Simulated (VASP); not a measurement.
# Zr2S in VASP: further runs, part 2 of 2

VASP 6.6.1. The steps go on from the part before.

## 4. Relaxation of cell and atoms, PBE

The input, INCAR:

```
SYSTEM = Zr2S
PREC = Accurate
ENCUT = 600
EDIFF = 1E-7
ISMEAR = 0
SIGMA = 0.1
LREAL = .FALSE.
LASPH = .TRUE.
NELM = 60
ALGO = Normal
ISIF = 3
LWAVE = .FALSE.
LCHARG = .FALSE.
GGA = PE
IBRION = 2
NSW = 90
EDIFFG = -0.04
```

The input, KPOINTS:

```
Automatic mesh
0
G
  6 6 1
  0 0 0
```

The input, POSCAR:

```
Zr2S
1.0
    2.8758772300      0.0000000000      0.0000000000
   -1.4379386100      2.4905827400      0.0000000000
    0.0000000000      0.0000000000     21.3836010600
Zr S
4 2
Direct
    0.3333333300      0.6666666700      0.2968161100
    0.6666666700      0.3333333300      0.5714418300
    0.3333333300      0.6666666700      0.4285581700
    0.6666666700      0.3333333300      0.7031838900
    0.3333333300      0.6666666700      0.6373175400
    0.6666666700      0.3333333300      0.3626824600
```

On the command line:

```console
$ cat potpaw_PBE.64/Zr_sv/POTCAR potpaw_PBE.64/S/POTCAR > POTCAR
$ mpirun -np 1 vasp_std > vasp.out
```

Wall time 32 min (1 thread of Intel Xeon 8259CL, shared host); peak memory 0.34 GiB.

It converged, with:

| Quantity | Value |
| --- | --- |
| Free energy | -46.3086 eV |
| Relaxed cell | a = 3.314 Å, b = 3.314 Å, c = 22.678 Å, α = 90.00°, β = 90.00°, γ = 120.00° |
| Space group after relaxing (to 0.1 Å) | P-3m1 (No. 164) |
| Largest force after relaxing | 0.038 eV/Å |
| Band gap on the k mesh | zero (bands 30 and 31 overlap by 0.64 eV) |

Forces on the atoms (eV/Å):
```
Zr   0.000  0.000 -0.034
Zr   0.000  0.000 -0.038
Zr   0.000  0.000  0.038
Zr   0.000  0.000  0.034
S    0.000  0.000 -0.037
S    0.000  0.000  0.037
```

Final structure:
```
CELL_PARAMETERS angstrom
3.31404 0.00000 0.00000
-1.65702 2.87004 0.00000
0.00000 0.00000 22.67773
ATOMIC_POSITIONS crystal
Zr 0.33333 0.66667 0.28586
Zr 0.66667 0.33333 0.55833
Zr 0.33333 0.66667 0.44167
Zr 0.66667 0.33333 0.71414
S 0.33333 0.66667 0.63793
S 0.66667 0.33333 0.36207
```

Levels at points of the mesh, in eV from the Fermi level:
| k point | band 26 | band 27 | band 28 | band 29 | band 30 | band 31 | band 32 | band 33 |
| --- | --- | --- | --- | --- | --- | --- | --- | --- |
| (0.00, 0.00, 0.00) | -2.73 | -0.90 | -0.60 | -0.45 | 0.40 | 0.52 | 0.52 | 0.73 |
| (0.50, 0.00, 0.00) | -1.64 | -1.58 | -1.35 | -0.92 | 0.45 | 0.48 | 0.80 | 1.39 |

Caveat: the k points lie up to 0.36 Å⁻¹ apart in the final cell, too coarse for converged energies and pressures of a metal.

## 5. Single point, PBE, collinear spin

This run uses another cell than the first one.

The input, INCAR:

```
PREC = Accurate
ENCUT = 520
EDIFF = 1E-6
ISMEAR = 0
SIGMA = 0.1
LREAL = F
LASPH = T
NELM = 150
ALGO = Normal
ISIF = 2
LWAVE = F
LCHARG = T
ISPIN = 2
MAGMOM = 1 1 1 1 0 0
LORBIT = 11
LMAXMIX = 4
GGA = PE
LELF = T
LVHAR = T
NBANDS = 43
```

The input, KPOINTS:

```
Automatic mesh
0
Gamma
  6 6 1
```

The input, POSCAR:

```
Zr2S
1.0
    3.3130968479      0.0000000000      0.0000000000
   -1.6565484240      2.8692260355      0.0000000000
    0.0000000000      0.0000000000     22.3272568083
Zr S
4 2
Direct
    0.3333333333      0.6666666667      0.2826147424
    0.6666666667      0.3333333333      0.5590911440
    0.3333333333      0.6666666667      0.4409088560
    0.6666666667      0.3333333333      0.7173852576
    0.3333333333      0.6666666667      0.6396983662
    0.6666666667      0.3333333333      0.3603016338
```

Potentials or basis: VASP PAW PBE potentials, release 64 (Zr_sv, S).

On the command line:

```console
$ cat potpaw_PBE.64/Zr_sv/POTCAR potpaw_PBE.64/S/POTCAR > POTCAR
$ mpirun -np 1 vasp_std > vasp.out
```

OUTCAR:

```text
PREC = Accurate
   ENCUT = 520
   EDIFF = 1E-6
   ISMEAR = 0
   LREAL = F
   LASPH = T
   NELM = 150
   ISIF = 2
   ISPIN = 2
   LORBIT = 11
   GGA = PE

 ion  position               nearest neighbor table
   1  0.333  0.667  0.283-   6 2.58   6 2.58   6 2.58   3 3.53
   2  0.667  0.333  0.559-   5 2.63   5 2.63   5 2.63   3 3.26   3 3.26   3 3.26   4 3.53
   3  0.333  0.667  0.441-   6 2.63   6 2.63   6 2.63   2 3.26   2 3.26   2 3.26   1 3.53
   4  0.667  0.333  0.717-   5 2.58   5 2.58   5 2.58   2 3.53
   5  0.333  0.667  0.640-   4 2.58   4 2.58   4 2.58   2 2.63   2 2.63   2 2.63
   6  0.667  0.333  0.360-   1 2.58   1 2.58   1 2.58   3 2.63   3 2.63   3 2.63

  LATTYP: Found a hexagonal cell.
 ALAT       =     3.3130968479
 C/A-ratio  =     6.7390896896

  Lattice vectors:

 A1 = (   3.3130968479,   0.0000000000,   0.0000000000)
 A2 = (  -1.6565484240,   2.8692260355,   0.0000000000)
 A3 = (   0.0000000000,   0.0000000000,  22.3272568083)

Analysis of symmetry for initial positions (statically):
=====================================================================
 Subroutine PRICEL returns:
 Original cell was already a primitive cell.

 Routine SETGRP: Setting up the symmetry group for a
 hexagonal supercell.

 Subroutine GETGRP returns: Found 12 space group operations
 (whereof 12 operations were pure point group operations)
 out of a pool of 24 trial point group operations.

The static configuration has the point symmetry D_3d.

Analysis of symmetry for dynamics (positions and initial velocities):
=====================================================================
 Subroutine PRICEL returns:
 Original cell was already a primitive cell.

 Routine SETGRP: Setting up the symmetry group for a
 hexagonal supercell.

 Subroutine GETGRP returns: Found 12 space group operations
 (whereof 12 operations were pure point group operations)
 out of a pool of 24 trial point group operations.

The dynamic configuration has the point symmetry D_3d.

[... 161 lines left out ...]
  band No.  band energies     occupation
      1     -45.7322      1.00000
      2     -45.7321      1.00000
      3     -45.2360      1.00000
      4     -45.1811      1.00000
      5     -24.0175      1.00000
      6     -24.0098      1.00000
[... 304 lines left out ...]
     41       7.3209      0.00000
     42       7.8449      0.00000
 Fermi energy:         3.6460583469

 spin component 2

 k-point     1 :       0.0000    0.0000    0.0000
  band No.  band energies     occupation
      1     -45.4722      1.00000
      2     -45.4722      1.00000
      3     -45.2463      1.00000
      4     -45.1914      1.00000
      5     -23.7779      1.00000
      6     -23.7510      1.00000
[... 304 lines left out ...]
     41       7.3428      0.00000
     42       8.1193      0.00000
 [bands above 42 left out]

------------------------ aborting loop because EDIFF is reached ----------------------------------------

  FORCE on cell =-STRESS in cart. coord.  units (eV):
  Direction    XX          YY          ZZ          XY          YZ          ZX
  --------------------------------------------------------------------------------------
  -------------------------------------------------------------------------------------
  Total        0.2426547      0.2426547      0.4413068     -0.0000000     -0.0000000      0.0000000
  in kB        1.8317454      1.8317454      3.3313248     -0.0000000     -0.0000000      0.0000000
  external PRESSURE =       2.3316052 kB  Pullay stress =       0.0000000 kB

 VOLUME and BASIS-vectors are now :
 -----------------------------------------------------------------------------
  energy-cutoff  :      520.00
  volume of cell :      212.24
      direct lattice vectors                 reciprocal lattice vectors
     3.313096848  0.000000000  0.000000000     0.301832408  0.174263022  0.000000000
    -1.656548424  2.869226036  0.000000000     0.000000000  0.348526044  0.000000000
     0.000000000  0.000000000 22.327256808     0.000000000  0.000000000  0.044788306

 POSITION                                       TOTAL-FORCE (eV/Angst)
 -----------------------------------------------------------------------------------
     -0.00000      1.91282      6.31001        -0.000000      0.000000     -0.056544
      1.65655      0.95641     12.48297        -0.000000     -0.000000     -0.039795
     -0.00000      1.91282      9.84429         0.000000      0.000000      0.039795
      1.65655      0.95641     16.01724         0.000000     -0.000000      0.056544
     -0.00000      1.91282     14.28271        -0.000000      0.000000      0.008308
      1.65655      0.95641      8.04455         0.000000     -0.000000     -0.008308
 -----------------------------------------------------------------------------------
    total drift:                                0.000000     -0.000000      0.000000

  FREE ENERGIE OF THE ION-ELECTRON SYSTEM (eV)
  ---------------------------------------------------
  free  energy   TOTEN  =       -46.4319809093 eV

  energy  without entropy=      -46.4175246773  energy(sigma->0) =      -46.42475279

 total charge

# of ion       s       p       d       tot
------------------------------------------
    1        2.179   5.964   1.636   9.778
    2        2.188   5.976   1.631   9.794
    3        2.188   5.976   1.631   9.794
    4        2.179   5.964   1.636   9.778
    5        1.318   2.454   0.000   3.772
    6        1.318   2.454   0.000   3.772
--------------------------------------------------
tot         11.368  28.787   6.533  46.689

 magnetization (x)

# of ion       s       p       d       tot
------------------------------------------
    1        0.013   0.030   0.370   0.413
    2       -0.000   0.000  -0.017  -0.017
    3       -0.000   0.000  -0.017  -0.017
    4        0.013   0.030   0.370   0.413
    5       -0.000  -0.008   0.000  -0.008
    6       -0.000  -0.008   0.000  -0.008
--------------------------------------------------
tot          0.025   0.044   0.707   0.776
```

Run time: 11 min. Hardware: 1 thread of Intel Xeon 8259CL, shared host; peak memory 0.49 GiB.

What came out:

- Free energy: -46.4320 eV
- Largest force: 0.057 eV/Å
- Net moment: 1.78 μB per cell
- Site moments: Zr +0.41, -0.02 (each value once); S -0.01 μB
- Valence electrons inside the program's atomic spheres: Zr 9.78, 9.79 (each value once); S 3.77

Forces in eV/Å, atoms in the order of the input:
```
Zr   0.000  0.000 -0.057
Zr   0.000  0.000 -0.040
Zr   0.000  0.000  0.040
Zr   0.000  0.000  0.057
S    0.000  0.000  0.008
S    0.000  0.000 -0.008
```

Levels at points of the mesh, in eV from the Fermi level:
Spin up:
```csv
k point,band 29,band 30,band 31,band 32,band 33,band 34
"(0.00, 0.00, 0.00)",-0.68,0.27,0.40,0.40,0.61,0.61
"(0.50, 0.00, 0.00)",-0.94,0.02,0.06,0.77,1.30,1.78
```
Spin down:
```csv
k point,band 25,band 26,band 27,band 28,band 29,band 30,band 31,band 32,band 33,band 34
"(0.00, 0.00, 0.00)",-2.90,-2.60,-0.81,-0.23,-0.12,0.50,0.59,0.59,0.79,0.79
"(0.50, 0.00, 0.00)",-1.95,-1.58,-1.44,-1.20,-0.91,0.80,0.95,0.96,1.43,2.16
```

Caveat: the k points lie up to 0.36 Å⁻¹ apart.

## 6. Summary

```tsv
task	spin	cell	cutoff (eV)	gap on the mesh (eV)	largest force (eV/Å)
single point	off	a = 2.876, b = 2.876, c = 21.384 Å, angles 90.0, 90.0, 120.0°, 6 atoms, atomic positions A	520	none	12.56
single point	off	a = 3.313, b = 3.313, c = 22.327 Å, angles 90.0, 90.0, 120.0°, 6 atoms, atomic positions B	520	none	0.04
relaxation of cell and atoms	off	relaxed from a = 2.876, b = 2.876, c = 21.384 Å, angles 90.0, 90.0, 120.0°, 6 atoms, atomic positions A	600	none	0.04
single point	collinear	a = 3.313, b = 3.313, c = 22.327 Å, angles 90.0, 90.0, 120.0°, 6 atoms, atomic positions B	520	none	0.06
```

Alike in all rows: level PBE; potentials or basis VASP PAW PBE potentials, release 64 (Zr_sv, S); k mesh 6 × 6 × 1; smearing gaussian 0.1 eV.

Caveats: all runs use coarse meshes.

Total energies depend on the potentials used, so only differences within one code and one set of settings carry meaning.
